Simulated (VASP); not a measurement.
# Fe (P-1) in VASP: single point with PBE

Aim: the single point of Fe with PBE.

Program: VASP 6.6.1. These are calculated values, not measurements. Logs are shortened: lines on timing, memory, paths and dates and some standing lists are left out, and cuts for length are marked.

## Step 1: The cell of the first run

The typed cell holds 2 atoms: a = 2.830 Å, b = 2.830 Å, c = 2.830 Å, α = 90.00°, β = 90.00°, γ = 90.00°.

## Step 2: Single point, PBE, collinear spin, ferromagnetic start

INCAR reads:

```
PREC = Accurate
ENCUT = 600
EDIFF = 1E-6
ISMEAR = -1
SIGMA = 0.1
LREAL = False
LASPH = True
NELM = 200
ALGO = Normal
ISIF = 2
LWAVE = False
LCHARG = False
ISPIN = 2
MAGMOM = 2.5 2.5
LORBIT = 11
LMAXMIX = 4
GGA = PE
NBANDS = 19
GGA_COMPAT = False
```

KPOINTS reads:

```
regular mesh
0
Gamma
  4 4 4
```

POSCAR reads:

```
Fe
1.0
    2.8300000000      0.0000000000      0.0000000000
    0.0000000000      2.8300000000      0.0000000000
    0.0000000000      0.0000000000      2.8300000000
Fe
2
Direct
    0.9870800100      0.0122768100      0.0093206600
    0.4913452000      0.4998387000      0.4982152300
```

Potentials or basis: VASP PAW PBE potentials, release 64 (Fe).

Started as:

```sh
cat potpaw_PBE.64/Fe/POTCAR > POTCAR
mpirun -np 1 vasp_std > vasp.out
```

OUTCAR:

```text
PREC = Accurate
   ENCUT = 600
   EDIFF = 1E-6
   ISMEAR = -1
   LREAL = False
   LASPH = True
   NELM = 200
   ISIF = 2
   ISPIN = 2
   LORBIT = 11
   GGA = PE

 ion  position               nearest neighbor table
   1  0.987  0.012  0.009-   2 2.41   2 2.42   2 2.44   2 2.45   2 2.46   2 2.46   2 2.48   2 2.50

   2  0.491  0.500  0.498-   1 2.41   1 2.42   1 2.44   1 2.45   1 2.46   1 2.46   1 2.48   1 2.50

  LATTYP: Found a simple cubic cell.
 ALAT       =     2.8300000000

  Lattice vectors:

 A1 = (   2.8300000000,   0.0000000000,   0.0000000000)
 A2 = (   0.0000000000,   2.8300000000,   0.0000000000)
 A3 = (   0.0000000000,   0.0000000000,   2.8300000000)

Analysis of symmetry for initial positions (statically):
=====================================================================
 Subroutine PRICEL returns:
 Original cell was already a primitive cell.

 Routine SETGRP: Setting up the symmetry group for a
 simple cubic supercell.

 Subroutine GETGRP returns: Found  2 space group operations
 (whereof  1 operations were pure point group operations)
 out of a pool of 48 trial point group operations.

The static configuration has the point symmetry C_1 .
 The point group associated with its full space group is S_2 .

Analysis of symmetry for dynamics (positions and initial velocities):
=====================================================================
 Subroutine PRICEL returns:
 Original cell was already a primitive cell.

 Routine SETGRP: Setting up the symmetry group for a
 simple cubic supercell.

 Subroutine GETGRP returns: Found  2 space group operations
 (whereof  1 operations were pure point group operations)
 out of a pool of 48 trial point group operations.

The dynamic configuration has the point symmetry C_1 .
 The point group associated with its full space group is S_2 .

Analysis of structural, dynamic, and magnetic symmetry:
=====================================================================
 Subroutine PRICEL returns:
 Original cell was already a primitive cell.

 Routine SETGRP: Setting up the symmetry group for a
 simple cubic supercell.

 Subroutine GETGRP returns: Found  2 space group operations
 (whereof  1 operations were pure point group operations)
 out of a pool of 48 trial point group operations.

The overall configuration has the point symmetry C_1 .
 The point group associated with its full space group is S_2 .

 Subroutine INISYM returns: Found  2 space group operations
 (whereof  1 operations are pure point group operations),
 and found     1 'primitive' translations

----------------------------------------------------------------------------------------

                                     Primitive cell

  volume of cell :      22.6652

  direct lattice vectors                    reciprocal lattice vectors
     2.830000000  0.000000000  0.000000000     0.353356890  0.000000000  0.000000000
     0.000000000  2.830000000  0.000000000     0.000000000  0.353356890  0.000000000
     0.000000000  0.000000000  2.830000000     0.000000000  0.000000000  0.353356890

  length of vectors
     2.830000000  2.830000000  2.830000000     0.353356890  0.353356890  0.353356890

  position of ions in fractional coordinates (direct lattice)
     0.987080010  0.012276810  0.009320660
     0.491345200  0.499838700  0.498215230

  ion indices of the primitive-cell ions
   primitive index   ion index
                 1           1
                 2           2

----------------------------------------------------------------------------------------

 KPOINTS: regular mesh

Automatic generation of k-mesh.
 Grid dimensions read from file:
 generate k-points for:    4    4    4

 Generating k-lattice:

  Cartesian coordinates                     Fractional coordinates (reciprocal lattice)
     0.088339223  0.000000000  0.000000000     0.250000000  0.000000000  0.000000000
     0.000000000  0.088339223  0.000000000     0.000000000  0.250000000  0.000000000
     0.000000000  0.000000000  0.088339223     0.000000000  0.000000000  0.250000000

  Length of vectors
     0.088339223  0.088339223  0.088339223

  Shift w.r.t. Gamma in fractional coordinates (k-lattice)
     0.000000000  0.000000000  0.000000000

 Subroutine IBZKPT returns following result:
 ===========================================

 Found     36 irreducible k-points:

 Following reciprocal coordinates:
            Coordinates               Weight
  0.000000  0.000000  0.000000      1.000000
  0.250000  0.000000  0.000000      2.000000
  0.000000  0.250000  0.000000      2.000000
  0.000000  0.000000  0.250000      2.000000
  0.500000  0.000000  0.000000      1.000000
  0.000000  0.500000  0.000000      1.000000
[... 16 lines left out ...]
  0.250000  0.250000  0.250000      2.000000
 -0.250000  0.250000  0.250000      2.000000
 [... further k-points ...]
   k-points           NKPTS =     36   k-points in BZ     NKDIM =     36   number of bands    NBANDS=     19
   number of dos      NEDOS =    301   number of ions     NIONS =      2
   total plane-waves  NPLWV =  13824
   dimension x,y,z NGX =    24 NGY =   24 NGZ =   24
   dimension x,y,z NGXF=    48 NGYF=   48 NGZF=   48
   ions per type =               2
   NGX,Y,Z   is equivalent  to a cutoff of  14.10, 14.10, 14.10 a.u.
   NGXF,Y,Z  is equivalent  to a cutoff of  28.20, 28.20, 28.20 a.u.
 SYSTEM =  unknown system
   PREC   = accura    normal or accurate (medium, high low for compatibility)
   ISTART =      0    job   : 0-new  1-cont  2-samecut
   ICHARG =      2    charge: 1-file 2-atom 10-const
   ISPIN  =      2    spin polarized calculation?
   LNONCOLLINEAR =      F non collinear calculations
   LSORBIT =      F    spin-orbit coupling
   LASPH  =      T    aspherical Exc in radial PAW
   ENCUT  =  600.0 eV  44.10 Ry    6.64 a.u.   5.65  5.65  5.65*2*pi/ulx,y,z
   NELM   =    200;   NELMIN=  2; NELMDL= -5     # of ELM steps
   EDIFF  = 0.1E-05   stopping-criterion for ELM
   LREAL  =      F    real-space projection
   EDIFFG = 0.1E-04   stopping-criterion for IOM
   NSW    =      0    number of steps for IOM
   IBRION =     -1    ionic relax: 0-MD 1-quasi-New 2-CG
   NFREE  =      0    steps in history (QN), initial steepest desc. (CG)
   ISIF   =      2    stress and relaxation
   ISYM   =      2    0-nonsym 1-usesym 2-fastsym
   POTIM  = 0.5000    time-step for ionic-motion
   TEBEG  =    0.0;   TEEND  =   0.0 temperature during run
   PSTRESS=    0.0 pullay stress
   NELECT =      16.0000    total number of electrons
   NUPDOWN=      -1.0000    fix difference up-down
   EMIN   =  10.00;   EMAX   =-10.00  energy-range for DOS
   EFERMI =   0.00;   METHOD = LEGACY
   ISMEAR =    -1;   SIGMA  =   0.10  broadening in eV -4-tet -1-fermi 0-gaus
   EFERMI_NEDOS =   21; number of points for ismear=-14 and -15
   IALGO  =     38    algorithm
   IMIX   =      4    mixing-type and parameters
     AMIX     =   0.40;   BMIX     =  1.00
     AMIX_MAG =   1.60;   BMIX_MAG =  1.00
  volume/ion in A,a.u.               =      11.33        76.48
  Fermi-wavevector in a.u.,A,eV,Ry     =   1.457678  2.754613 28.910018  2.124826
  Thomas-Fermi vector in A             =   2.574452
   LORBIT       =     11    0 simple, 1 ext, 2 COOP (PROOUT), +10 PAW based schemes
   GGA     = PE    functional components
   LHFCALC =     F    Hartree Fock is set to
   AEXX    =    0.0000 exact exchange contribution
   IVDW    =     0    specifies the selected vdW correction
   LEPSILON=     F    determine dielectric tensor
   LRPA    =     F    only Hartree local field effects (RPA)
 spin polarized calculation
  energy-cutoff  :      600.00
  volume of cell :       22.67
 maximum number of plane-waves:       770
 NGX is ok and might be reduce to    24

 number of electron      16.0000000 magnetization       4.0575113

 Free energy of the ion-electron system (eV)
  ---------------------------------------------------
  ext. energy  EPLUGINS =         0.00000000
  ---------------------------------------------------
  free energy    TOTEN  =       -16.42731628 eV

  energy without entropy =      -16.36521474  energy(sigma->0) =      -16.39626551

 E-fermi :   6.0656     XC(G=0): -13.1206

 val. band max:        5.9405378782   @ k =   0.0000   0.5000   0.2500
 cond. band min:       6.0850264941   @ k =  -0.2500   0.2500   0.2500
 fundamental gap:      0.1444886159
 Fermi energy:         6.0655846769

 spin component 1

 k-point     1 :       0.0000    0.0000    0.0000
  band No.  band energies     occupation
      1      -2.5775      1.00000
      2       1.0872      1.00000
      3       1.0918      1.00000
      4       3.6894      1.00000
      5       3.6995      1.00000
      6       3.6996      1.00000
[... 11 lines left out ...]
     18      30.8997      0.00000
     19      30.9156      0.00000

 k-point     2 :       0.2500    0.0000    0.0000
  band No.  band energies     occupation
      1      -1.3345      1.00000
      2       1.5451      1.00000
      3       1.6263      1.00000
      4       3.7123      1.00000
      5       3.7279      1.00000
      6       4.0350      1.00000
[... 11 lines left out ...]
     18      28.7349      0.00000
     19      28.7396      0.00000

 k-point     3 :       0.0000    0.2500    0.0000
  band No.  band energies     occupation
      1      -1.3347      1.00000
      2       1.5477      1.00000
      3       1.6236      1.00000
      4       3.7172      1.00000
      5       3.7254      1.00000
      6       4.0329      1.00000
[... 11 lines left out ...]
     18      28.7379      0.00000
     19      28.7397      0.00000

 k-point     4 :       0.0000    0.0000    0.2500
  band No.  band energies     occupation
      1      -1.3347      1.00000
      2       1.5471      1.00000
      3       1.6242      1.00000
      4       3.7159      1.00000
      5       3.7260      1.00000
      6       4.0335      1.00000
[... 407 lines left out ...]
     18      26.1727      0.00000
     19      29.4323      0.00000

 k-point    23 :       0.2500    0.2500    0.2500
  band No.  band energies     occupation
      1       0.7100      1.00000
      2       2.3914      1.00000
      3       2.3923      1.00000
      4       2.8767      1.00000
      5       2.9100      1.00000
      6       2.9755      1.00000
[... 11 lines left out ...]
     18      29.7246      0.00000
     19      29.7322      0.00000

 k-point    24 :      -0.2500    0.2500    0.2500
  band No.  band energies     occupation
      1       0.7099      1.00000
      2       2.3899      1.00000
      3       2.3916      1.00000
      4       2.9022      1.00000
      5       2.9134      1.00000
      6       2.9515      1.00000
[... 11 lines left out ...]
     18      29.7258      0.00000
     19      29.7286      0.00000

 [... further k-points ...]

 spin component 2

 k-point     1 :       0.0000    0.0000    0.0000
  band No.  band energies     occupation
      1      -2.4490      1.00000
      2       2.7977      1.00000
      3       2.8031      1.00000
      4       5.4309      0.99825
      5       5.4510      0.99786
      6       5.4525      0.99783
[... 11 lines left out ...]
     18      30.6308      0.00000
     19      30.6412      0.00000

 k-point     2 :       0.2500    0.0000    0.0000
  band No.  band energies     occupation
      1      -1.1902      1.00000
      2       3.0787      1.00000
      3       3.4357      1.00000
      4       5.4180      0.99846
      5       5.4457      0.99797
      6       5.8180      0.92246
[... 11 lines left out ...]
     18      29.0208      0.00000
     19      29.0224      0.00000

 k-point     3 :       0.0000    0.2500    0.0000
  band No.  band energies     occupation
      1      -1.1904      1.00000
      2       3.0815      1.00000
      3       3.4328      1.00000
      4       5.4273      0.99831
      5       5.4411      0.99806
      6       5.8132      0.92579
[... 11 lines left out ...]
     18      29.0214      0.00000
     19      29.0236      0.00000

 k-point     4 :       0.0000    0.0000    0.2500
  band No.  band energies     occupation
      1      -1.1903      1.00000
      2       3.0807      1.00000
      3       3.4336      1.00000
      4       5.4255      0.99834
      5       5.4420      0.99805
      6       5.8142      0.92514
[... 407 lines left out ...]
     18      26.6723      0.00000
     19      29.8561      0.00000

 k-point    23 :       0.2500    0.2500    0.2500
  band No.  band energies     occupation
      1       0.9641      1.00000
      2       3.9728      1.00000
      3       3.9745      1.00000
      4       4.3815      1.00000
      5       4.5035      1.00000
      6       4.5248      1.00000
[... 11 lines left out ...]
     18      29.9774      0.00000
     19      29.9840      0.00000

 k-point    24 :      -0.2500    0.2500    0.2500
  band No.  band energies     occupation
      1       0.9640      1.00000
      2       3.9707      1.00000
      3       3.9734      1.00000
      4       4.3918      1.00000
      5       4.5072      1.00000
      6       4.5159      1.00000
[... 11 lines left out ...]
     18      29.9789      0.00000
     19      29.9810      0.00000

 [... further k-points ...]
[... 5 lines left out ...]
  --------------------------------------------------------------------------------------
  -------------------------------------------------------------------------------------
  Total       -0.3025411     -0.3038511     -0.3035536     -0.0035598      0.0092187     -0.0031237
  in kB      -21.3862968    -21.4788994    -21.4578737     -0.2516362      0.6516633     -0.2208126
  external PRESSURE =     -21.4410233 kB  Pullay stress =       0.0000000 kB

 VOLUME and BASIS-vectors are now :
 -----------------------------------------------------------------------------
  energy-cutoff  :      600.00
  volume of cell :       22.67
      direct lattice vectors                 reciprocal lattice vectors
     2.830000000  0.000000000  0.000000000     0.353356890  0.000000000  0.000000000
     0.000000000  2.830000000  0.000000000     0.000000000  0.353356890  0.000000000
     0.000000000  0.000000000  2.830000000     0.000000000  0.000000000  0.353356890

 POSITION                                       TOTAL-FORCE (eV/Angst)
 -----------------------------------------------------------------------------------
      2.79344      0.03474      0.02638         0.099278     -0.290281     -0.259052
      1.39051      1.41454      1.40995        -0.099278      0.290281      0.259052
 -----------------------------------------------------------------------------------
    total drift:                               -0.000006     -0.000002     -0.000005

  FREE ENERGIE OF THE ION-ELECTRON SYSTEM (eV)
  ---------------------------------------------------
  free  energy   TOTEN  =       -16.4273162763 eV

  energy  without entropy=      -16.3652147358  energy(sigma->0) =      -16.39626551

 total charge

# of ion       s       p       d       tot
------------------------------------------
    1        0.484   0.518   6.282   7.284
    2        0.484   0.518   6.282   7.284
--------------------------------------------------
tot          0.968   1.037  12.564  14.569

 magnetization (x)

# of ion       s       p       d       tot
------------------------------------------
    1       -0.017  -0.056   2.103   2.029
    2       -0.017  -0.056   2.103   2.029
--------------------------------------------------
tot         -0.035  -0.112   4.206   4.059
```

It took 14 s on 1 thread of Intel Xeon 8481C, shared host; peak memory 0.16 GiB.

What came out:

```yaml
Free_energy: -16.4273 eV
Pressure: -2.1 GPa
Largest_force: 0.402 eV/Å
Net_moment: 4.06 μB per cell
Site_moments: Fe +2.03 μB
Valence_electrons_inside_the_program's_atomic_spheres: Fe 7.28
```

Forces on the atoms (eV/Å):
```
Fe   0.099 -0.290 -0.259
Fe  -0.099  0.290  0.259
```

Caveat: the k points lie up to 0.56 Å⁻¹ apart.
